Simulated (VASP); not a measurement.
# Al3Cu2 (P-3m1) in VASP: further runs

Al3Cu2 is run at these levels: PBEsol, PBEsol+D4; tasks: relaxation of cell and atoms.

All numbers are computed with VASP 6.6.1; they aren't measurements. Logs are shortened: lines on timing, memory, paths and dates and some standing lists are left out, and cuts for length are marked.

**1. The cell of the first run**

It takes space group P-3m1 (No. 164, trigonal). Conventional cell: a = 4.092 Å, b = 4.092 Å, c = 4.993 Å, α = 90.00°, β = 90.00°, γ = 120.00°. Within 3.3 Å of Al (site symmetry -3m) lie 6 Cu at 2.49 Å and 6 Al at 2.94 Å. Within 3.2 Å of Al (site symmetry 3m) lie 5 Cu at 2.44 to 2.55 Å and 6 Al at 2.80 to 2.94 Å. Cu (site symmetry 3m) has 8 Al at 2.44 to 2.55 Å and 3 Cu at 2.85 Å within 3.2 Å.

**2. Relaxation of cell and atoms, PBEsol**

The input, INCAR:

```
PREC = Accurate ; ENCUT = 600
EDIFF = 1E-6 ; ISMEAR = 0
SIGMA = 0.1 ; LREAL = False
LASPH = True ; NELM = 100
ALGO = Fast ; ISIF = 3
LWAVE = False ; LCHARG = False
GGA = PS ; IBRION = 2
NSW = 80 ; EDIFFG = -0.01
```

The input, KPOINTS:

```
regular mesh
0
Gamma
  12 12 8
```

The input, POSCAR:

```
Al3Cu2
1.0
    4.0919516368      0.0000000000      0.0000000000
   -2.0459758184      3.5437340685      0.0000000000
    0.0000000000      0.0000000000      4.9927787000
Al Cu
3 2
Direct
    0.0000000000      0.0000000000      0.0000000000
    0.3333333333      0.6666666667      0.3499253500
    0.6666666667      0.3333333333      0.6500746500
    0.3333333333      0.6666666667      0.8395121300
    0.6666666667      0.3333333333      0.1604878700
```

Potentials or basis: VASP PAW PBE potentials, release 64 (Al, Cu).

Run with:

```sh
$ cat potpaw_PBE.64/Al/POTCAR potpaw_PBE.64/Cu/POTCAR > POTCAR
$ mpirun -np 1 vasp_std > vasp.out
```

OUTCAR:

```text
PREC = Accurate
   ENCUT = 600
   EDIFF = 1E-6
   ISMEAR = 0
   LREAL = False
   LASPH = True
   NELM = 100
   ISIF = 3
   GGA = PS
   IBRION = 2
   NSW = 80
   EDIFFG = -0.01

 ion  position               nearest neighbor table
   1  0.000  0.000  0.000-   4 2.49   5 2.49   4 2.49   5 2.49   5 2.49   4 2.49   2 2.94   3 2.94
                             2 2.94   3 2.94   2 2.94   3 2.94
   2  0.333  0.667  0.350-   4 2.44   5 2.54   5 2.54   5 2.54   4 2.55   3 2.80   3 2.80   3 2.80
                             1 2.94   1 2.94   1 2.94
   3  0.667  0.333  0.650-   5 2.44   4 2.54   4 2.54   4 2.54   5 2.55   2 2.80   2 2.80   2 2.80
                             1 2.94   1 2.94   1 2.94
   4  0.333  0.667  0.840-   2 2.44   1 2.49   1 2.49   1 2.49   3 2.54   3 2.54   3 2.54   2 2.55

   5  0.667  0.333  0.160-   3 2.44   1 2.49   1 2.49   1 2.49   2 2.54   2 2.54   2 2.54   3 2.55

  LATTYP: Found a hexagonal cell.
 ALAT       =     4.0919516368
 C/A-ratio  =     1.2201460680

  Lattice vectors:

 A1 = (   4.0919516368,   0.0000000000,   0.0000000000)
 A2 = (  -2.0459758184,   3.5437340685,   0.0000000000)
 A3 = (   0.0000000000,   0.0000000000,   4.9927787000)

Analysis of symmetry for initial positions (statically):
=====================================================================
 Subroutine PRICEL returns:
 Original cell was already a primitive cell.

 Routine SETGRP: Setting up the symmetry group for a
 hexagonal supercell.

 Subroutine GETGRP returns: Found 12 space group operations
 (whereof 12 operations were pure point group operations)
 out of a pool of 24 trial point group operations.

The static configuration has the point symmetry D_3d.

Analysis of symmetry for dynamics (positions and initial velocities):
=====================================================================
 Subroutine PRICEL returns:
 Original cell was already a primitive cell.

 Routine SETGRP: Setting up the symmetry group for a
 hexagonal supercell.

 Subroutine GETGRP returns: Found 12 space group operations
 (whereof 12 operations were pure point group operations)
 out of a pool of 24 trial point group operations.

The dynamic configuration has the point symmetry D_3d.

 Subroutine INISYM returns: Found 12 space group operations
 (whereof 12 operations are pure point group operations),
 and found     1 'primitive' translations

----------------------------------------------------------------------------------------

                                     Primitive cell

  volume of cell :      72.3992

  direct lattice vectors                    reciprocal lattice vectors
     4.091951637  0.000000000  0.000000000     0.244382165  0.141094109  0.000000000
    -2.045975818  3.543734069  0.000000000     0.000000000  0.282188217  0.000000000
     0.000000000  0.000000000  4.992778700     0.000000000  0.000000000  0.200289270

  length of vectors
     4.091951637  4.091951637  4.992778700     0.282188217  0.282188217  0.200289270

  position of ions in fractional coordinates (direct lattice)
     0.000000000  0.000000000  0.000000000
     0.333333333  0.666666667  0.349925350
     0.666666667  0.333333333  0.650074650
     0.333333333  0.666666667  0.839512130
     0.666666667  0.333333333  0.160487870

  ion indices of the primitive-cell ions
   primitive index   ion index
                 1           1
                 2           2
                 3           3
                 4           4
                 5           5

----------------------------------------------------------------------------------------

 KPOINTS: regular mesh

Automatic generation of k-mesh.
 Grid dimensions read from file:
 generate k-points for:   12   12    8

 Generating k-lattice:

  Cartesian coordinates                     Fractional coordinates (reciprocal lattice)
     0.020365180  0.011757842  0.000000000     0.083333333  0.000000000  0.000000000
     0.000000000  0.023515685  0.000000000     0.000000000  0.083333333  0.000000000
     0.000000000  0.000000000  0.025036159     0.000000000  0.000000000  0.125000000

  Length of vectors
     0.023515685  0.023515685  0.025036159

  Shift w.r.t. Gamma in fractional coordinates (k-lattice)
     0.000000000  0.000000000  0.000000000

 Subroutine IBZKPT returns following result:
 ===========================================

 Found    131 irreducible k-points:

 Following reciprocal coordinates:
            Coordinates               Weight
  0.000000  0.000000  0.000000      1.000000
  0.083333  0.000000  0.000000      6.000000
  0.166667  0.000000  0.000000      6.000000
  0.250000  0.000000  0.000000      6.000000
  0.333333  0.000000  0.000000      6.000000
  0.416667  0.000000  0.000000      6.000000
[... 16 lines left out ...]
  0.166667  0.000000  0.125000      6.000000
  0.000000  0.166667  0.125000      6.000000
 [... further k-points ...]
   k-points           NKPTS =    131   k-points in BZ     NKDIM =    131   number of bands    NBANDS=     19
   number of dos      NEDOS =    301   number of ions     NIONS =      5
   total plane-waves  NPLWV =  51840
   dimension x,y,z NGX =    36 NGY =   36 NGZ =   40
   dimension x,y,z NGXF=    72 NGYF=   72 NGZF=   80
   ions per type =               3   2
   NGX,Y,Z   is equivalent  to a cutoff of  14.63, 14.63, 13.32 a.u.
   NGXF,Y,Z  is equivalent  to a cutoff of  29.25, 29.25, 26.64 a.u.
 SYSTEM =  unknown system
   PREC   = accura    normal or accurate (medium, high low for compatibility)
   ISTART =      0    job   : 0-new  1-cont  2-samecut
   ICHARG =      2    charge: 1-file 2-atom 10-const
   ISPIN  =      1    spin polarized calculation?
   LNONCOLLINEAR =      F non collinear calculations
   LSORBIT =      F    spin-orbit coupling
   LASPH  =      T    aspherical Exc in radial PAW
   ENCUT  =  600.0 eV  44.10 Ry    6.64 a.u.   8.17  8.17  9.97*2*pi/ulx,y,z
   NELM   =    100;   NELMIN=  2; NELMDL= -5     # of ELM steps
   EDIFF  = 0.1E-05   stopping-criterion for ELM
   LREAL  =      F    real-space projection
   EDIFFG = -.1E-01   stopping-criterion for IOM
   NSW    =     80    number of steps for IOM
   IBRION =      2    ionic relax: 0-MD 1-quasi-New 2-CG
   NFREE  =      1    steps in history (QN), initial steepest desc. (CG)
   ISIF   =      3    stress and relaxation
   ISYM   =      2    0-nonsym 1-usesym 2-fastsym
   POTIM  = 0.5000    time-step for ionic-motion
   TEBEG  =    0.0;   TEEND  =   0.0 temperature during run
   PSTRESS=    0.0 pullay stress
   NELECT =      31.0000    total number of electrons
   NUPDOWN=      -1.0000    fix difference up-down
   EMIN   =  10.00;   EMAX   =-10.00  energy-range for DOS
   EFERMI =   0.00;   METHOD = LEGACY
   ISMEAR =     0;   SIGMA  =   0.10  broadening in eV -4-tet -1-fermi 0-gaus
   EFERMI_NEDOS =   21; number of points for ismear=-14 and -15
   IALGO  =     68    algorithm
   IMIX   =      4    mixing-type and parameters
     AMIX     =   0.40;   BMIX     =  1.00
     AMIX_MAG =   1.60;   BMIX_MAG =  1.00
  volume/ion in A,a.u.               =      14.48        97.71
  Fermi-wavevector in a.u.,A,eV,Ry     =   1.233912  2.331755 20.715388  1.522538
  Thomas-Fermi vector in A             =   2.368623
   LORBIT       =      0    0 simple, 1 ext, 2 COOP (PROOUT), +10 PAW based schemes
   GGA     = PS    functional components
   LHFCALC =     F    Hartree Fock is set to
   AEXX    =    0.0000 exact exchange contribution
   IVDW    =     0    specifies the selected vdW correction
   LEPSILON=     F    determine dielectric tensor
   LRPA    =     F    only Hartree local field effects (RPA)
 conjugate gradient relaxation of ions
 non-spin polarized calculation
 RMM-DIIS sequential band-by-band and
 Gauss-broadening in eV      SIGMA  =   0.10
  energy-cutoff  :      600.00
  volume of cell :       72.40
 maximum number of plane-waves:      2444
 NGX is ok and might be reduce to    36

--------------------------------------- Ionic step        1  -------------------------------------------

 number of electron      31.0000020 magnetization

 Free energy of the ion-electron system (eV)
  ---------------------------------------------------
  ext. energy  EPLUGINS =         0.00000000
  ---------------------------------------------------
  free energy    TOTEN  =       -21.71814263 eV

  energy without entropy =      -21.71118324  energy(sigma->0) =      -21.71466294

------------------------ aborting loop because EDIFF is reached ----------------------------------------

  FORCE on cell =-STRESS in cart. coord.  units (eV):
  Direction    XX          YY          ZZ          XY          YZ          ZX
  --------------------------------------------------------------------------------------
  -------------------------------------------------------------------------------------
  Total        0.1334262      0.1334262     -0.0817129      0.0000000     -0.0000000      0.0000000
  in kB        2.9526904      2.9526904     -1.8082870      0.0000000     -0.0000000      0.0000000
  external PRESSURE =       1.3656979 kB  Pullay stress =       0.0000000 kB
[... 98 lines left out ...]
  FREE ENERGIE OF THE ION-ELECTRON SYSTEM (eV)
  ---------------------------------------------------
  free  energy   TOTEN  =       -21.7190257507 eV

  energy  without entropy=      -21.7120286636  energy(sigma->0) =      -21.71552721

[... ionic steps 4 to 9 ...]

--------------------------------------- Ionic step       10  -------------------------------------------

 number of electron      30.9999999 magnetization

------------------------ aborting loop because EDIFF is reached ----------------------------------------

  FORCE on cell =-STRESS in cart. coord.  units (eV):
  Direction    XX          YY          ZZ          XY          YZ          ZX
  --------------------------------------------------------------------------------------
  -------------------------------------------------------------------------------------
  Total        0.0012285      0.0012285      0.0159658      0.0000000     -0.0000000      0.0000000
  in kB        0.0270594      0.0270594      0.3516758      0.0000000     -0.0000000      0.0000000
  external PRESSURE =       0.1352649 kB  Pullay stress =       0.0000000 kB
[... 63 lines left out ...]
  energy  without entropy=      -21.7128933544  energy(sigma->0) =      -21.71639551

--------------------------------------- Ionic step       12  -------------------------------------------

 number of electron      30.9999998 magnetization

 Free energy of the ion-electron system (eV)
  ---------------------------------------------------
  ext. energy  EPLUGINS =         0.00000000
  ---------------------------------------------------
  free energy    TOTEN  =       -21.71989949 eV

  energy without entropy =      -21.71289079  energy(sigma->0) =      -21.71639514

 E-fermi :   8.2663     XC(G=0): -11.0515

 val. band max:        8.2396528773   @ k =   0.1667   0.1667   0.2500
 cond. band min:       8.2700208568   @ k =   0.3333   0.0833   0.0000
 fundamental gap:      0.0303679795
 Fermi energy:         8.2663137916

 k-point     1 :       0.0000    0.0000    0.0000
  band No.  band energies     occupation
      1      -2.9785      2.00000
      2       1.8524      2.00000
      3       2.3717      2.00000
      4       2.9134      2.00000
      5       2.9134      2.00000
      6       3.2691      2.00000
[... 11 lines left out ...]
     18      10.7450      0.00000
     19      11.1139      0.00000
[... 489 lines left out ...]
      3       2.4694      2.00000
      4       2.9659      2.00000
      5       2.9974      2.00000
      6       3.2009      2.00000
[... 11 lines left out ...]
     18      11.2245      0.00000
     19      11.7891      0.00000

 [... further k-points ...]

------------------------ aborting loop because EDIFF is reached ----------------------------------------

  FORCE on cell =-STRESS in cart. coord.  units (eV):
  Direction    XX          YY          ZZ          XY          YZ          ZX
  --------------------------------------------------------------------------------------
  -------------------------------------------------------------------------------------
  Total       -0.0073726     -0.0073726      0.0011873      0.0000000      0.0000000      0.0000000
  in kB       -0.1623933     -0.1623933      0.0261517      0.0000000      0.0000000      0.0000000
  external PRESSURE =      -0.0995450 kB  Pullay stress =       0.0000000 kB
[... 20 lines left out ...]
  FREE ENERGIE OF THE ION-ELECTRON SYSTEM (eV)
  ---------------------------------------------------
  free  energy   TOTEN  =       -21.7198994931 eV

  energy  without entropy=      -21.7128907882  energy(sigma->0) =      -21.71639514

 reached required accuracy - stopping structural energy minimisation
```

Run time: 40 min. Hardware: 1 thread of Intel Xeon 8259CL, shared host; peak memory 0.38 GiB.

Results:

| Quantity | Value |
| --- | --- |
| Free energy | -21.7199 eV |
| Relaxed volume | 14.55 Å³/atom |
| Relaxed cell | a = 4.104 Å, b = 4.104 Å, c = 4.988 Å, α = 90.00°, β = 90.00°, γ = 120.00° |
| Space group after relaxing (to 0.1 Å) | P-3m1 (No. 164) |
| Energy gained by relaxing | 0.4 meV/atom |
| Ionic steps | 12 |
| Pressure after relaxing | 0.0 GPa |
| Largest force after relaxing | 0.010 eV/Å |
| Band gap on the k mesh | zero (an odd number of electrons rules out a gap without spin polarisation) |

Forces in eV/Å, atoms in the order of the input:
```
Al   0.000  0.000  0.000
Al   0.000  0.000  0.010
Al   0.000  0.000 -0.010
Cu   0.000  0.000 -0.006
Cu   0.000  0.000  0.006
```

Step by step:
```csv
step,energy change (eV),largest force (eV/Å),pressure (GPa),volume (Å³)
1,0.0000,0.0620,0.14,72.40
2,-0.0009,0.0503,0.40,72.53
3,-0.0009,0.0184,-0.28,72.92
4,-0.0014,0.0328,-0.23,72.74
5,-0.0014,0.0385,-0.01,72.67
6,-0.0014,0.0379,0.13,72.70
7,-0.0014,0.0363,0.10,72.72
8,-0.0014,0.0336,-0.06,72.73
9,-0.0017,0.0124,0.07,72.74
10,-0.0018,0.0106,0.01,72.74
11,-0.0018,0.0101,-0.12,72.74
12,-0.0018,0.0099,-0.01,72.74
```

Final structure:
```xyz
5
Lattice="4.1036 0.0000 0.0000 -2.0518 3.5538 0.0000 0.0000 0.0000 4.9877" Properties=species:S:1:pos:R:3 pbc="T T T"
Al    0.0000    0.0000    0.0000
Al    0.0000    2.3692    1.7522
Al    2.0518    1.1846    3.2355
Cu    0.0000    2.3692    4.2007
Cu    2.0518    1.1846    0.7870
```

Levels at points of the mesh, in eV from the Fermi level:
```tsv
k point	band 11	band 12	band 13	band 14	band 15	band 16	band 17	band 18	band 19
(0.00, 0.00, 0.00)	-4.12	-3.65	-3.62	-0.20	-0.20	1.33	1.33	2.48	2.85
(0.50, 0.00, 0.00)	-4.26	-4.08	-3.05	-2.97	-2.57	-0.75	-0.09	0.37	3.05
(0.00, 0.00, 0.50)	-4.16	-4.16	1.19	1.19	1.32	1.32	1.81	2.40	2.40
(0.50, 0.00, 0.50)	-4.28	-4.19	-4.11	-3.51	-1.76	-0.17	0.73	0.93	5.12
```

Caveat: the PAW data sets were made with another functional, which shifts forces and pressure a little.

**3. Relaxation of cell and atoms, PBEsol+D4**

The input, INCAR:

```
PREC = Accurate ; ENCUT = 600
EDIFF = 1E-6 ; ISMEAR = 0
SIGMA = 0.1 ; LREAL = F
LASPH = T ; NELM = 80
ALGO = Fast ; ISIF = 3
LWAVE = F ; LCHARG = F
GGA = PS ; IVDW = 13
IBRION = 2 ; NSW = 80
EDIFFG = -0.01
```

KPOINTS is that of step 2.

POSCAR is that of step 2.

Potentials or basis: VASP PAW PBE potentials, release 64 (Al, Cu).

Run with:

```sh
$ cat potpaw_PBE.64/Al/POTCAR potpaw_PBE.64/Cu/POTCAR > POTCAR
$ mpirun -np 1 vasp_std > vasp.out
```

Wall time 50 min (1 thread of Intel Xeon 8259CL, shared host); peak memory 0.39 GiB.

It converged, with:

| Property | Result |
| --- | --- |
| Free energy | -22.9308 eV |
| Relaxed volume | 14.22 Å³/atom |
| Relaxed cell | a = 4.072 Å, b = 4.072 Å, c = 4.951 Å, α = 90.00°, β = 90.00°, γ = 120.00° |
| Space group after relaxing (to 0.1 Å) | P-3m1 (No. 164) |
| Energy gained by relaxing | 1.9 meV/atom |
| Ionic steps | 15 |
| Pressure after relaxing | 0.0 GPa |
| Largest force after relaxing | 0.004 eV/Å |
| Band gap on the k mesh | zero (an odd number of electrons rules out a gap without spin polarisation) |
| Dispersion energy per atom | -0.245 eV |

Forces on the atoms (eV/Å):
```
Al   0.000  0.000  0.000
Al   0.000  0.000  0.002
Al   0.000  0.000 -0.002
Cu   0.000  0.000 -0.004
Cu   0.000  0.000  0.004
```

Step by step:
```
step  energy change (eV)  largest force (eV/Å)  pressure (GPa)  volume (Å³)
   1              0.0000                0.0594           -2.32        72.40
   2             -0.0038                0.0663            1.73        70.23
   3             -0.0082                0.0633           -0.10        71.18
   4             -0.0082                0.0611            0.21        71.10
   5             -0.0082                0.0641            0.08        71.14
   6             -0.0087                0.0464            0.02        71.14
   7             -0.0091                0.0313            0.02        71.14
   8             -0.0093                0.0039            0.04        71.14
   9             -0.0093                0.0197            0.04        71.14
  10             -0.0093                0.0077            0.00        71.14
  11             -0.0093                0.0177           -0.14        71.14
  12             -0.0093                0.0136            0.27        70.96
  13             -0.0094                0.0036            0.14        71.08
  14             -0.0094                0.0141            0.06        71.15
  15             -0.0094                0.0038           -0.02        71.11
```

Final structure:
```yaml
crystal:
  lattice:
    - [4.07232, 0.00000, 0.00000]
    - [-2.03616, 3.52674, 0.00000]
    - [0.00000, 0.00000, 4.95095]
  atoms:
    - { symbol: Al, position: [0.00000, 0.00000, 0.00000] }
    - { symbol: Al, position: [0.33333, 0.66667, 0.35185] }
    - { symbol: Al, position: [0.66667, 0.33333, 0.64815] }
    - { symbol: Cu, position: [0.33333, 0.66667, 0.84261] }
    - { symbol: Cu, position: [0.66667, 0.33333, 0.15739] }
```

Levels at points of the mesh, in eV from the Fermi level:
```tsv
k point	band 11	band 12	band 13	band 14	band 15	band 16	band 17	band 18	band 19
(0.00, 0.00, 0.00)	-4.21	-3.72	-3.70	-0.22	-0.22	1.34	1.34	2.60	2.94
(0.50, 0.00, 0.00)	-4.35	-4.16	-3.12	-3.04	-2.62	-0.74	-0.03	0.36	3.07
(0.00, 0.00, 0.50)	-4.25	-4.25	1.20	1.20	1.30	1.30	1.79	2.45	2.45
(0.50, 0.00, 0.50)	-4.37	-4.28	-4.20	-3.57	-1.81	-0.18	0.74	0.99	5.17
```

Caveat: the PAW data sets were made with another functional, which shifts forces and pressure a little.

The gap in the log of VASP goes by the Fermi energy; the results here count the filled bands.